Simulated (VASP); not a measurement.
Set up this calculation in VASP 6.6.1, as the native input.

- Task: single point
- Functional: LDA
- Potentials or basis: VASP PAW LDA potentials, release 64 (Rb_sv, Cl)
- Cutoff: 500 eV
- k mesh: 7 × 7 × 7
- Occupations: fermi-dirac, width 0.05 eV
- Spin: no spin polarisation
- Dipole correction: no
- Further INCAR settings: ALGO = Normal; EDIFF = 1e-06; NBANDS = 15

The structure of RbCl lies in POSCAR:

```
RbCl
1.0
    0.0000000000      3.2740000000      3.2740000000
    3.2740000000      0.0000000000      3.2740000000
    3.2740000000      3.2740000000      0.0000000000
Rb Cl
1 1
Direct
    0.0000000000      0.0000000000      0.0000000000
    0.5000000000      0.5000000000      0.5000000000
```

One way to write it, as run:

INCAR

```
  PREC = Accurate
  ENCUT = 500
  EDIFF = 1E-6
  ISMEAR = -1
  SIGMA = 0.05
  LREAL = F
  LASPH = T
  NELM = 120
  ALGO = Normal
  ISIF = 2
  LWAVE = F
  LCHARG = F
  NBANDS = 15
  GGA_COMPAT = F
```

KPOINTS

```
Automatic mesh
0
Gamma
  7 7 7
```

Potentials or basis: VASP PAW LDA potentials, release 64 (Rb_sv, Cl).

Launch:

```bash
$ cat potpaw_LDA.64/Rb_sv/POTCAR potpaw_LDA.64/Cl/POTCAR > POTCAR
$ mpirun -np 1 vasp_std > vasp.out
```

Results of the run:

```
Pressure               : -1.4 GPa
Band gap on the k mesh : 4.60 eV, direct
```

Wall time 26 s on 1 thread of Intel Xeon 8259CL, with other jobs on the host, peak memory 0.18 GiB.
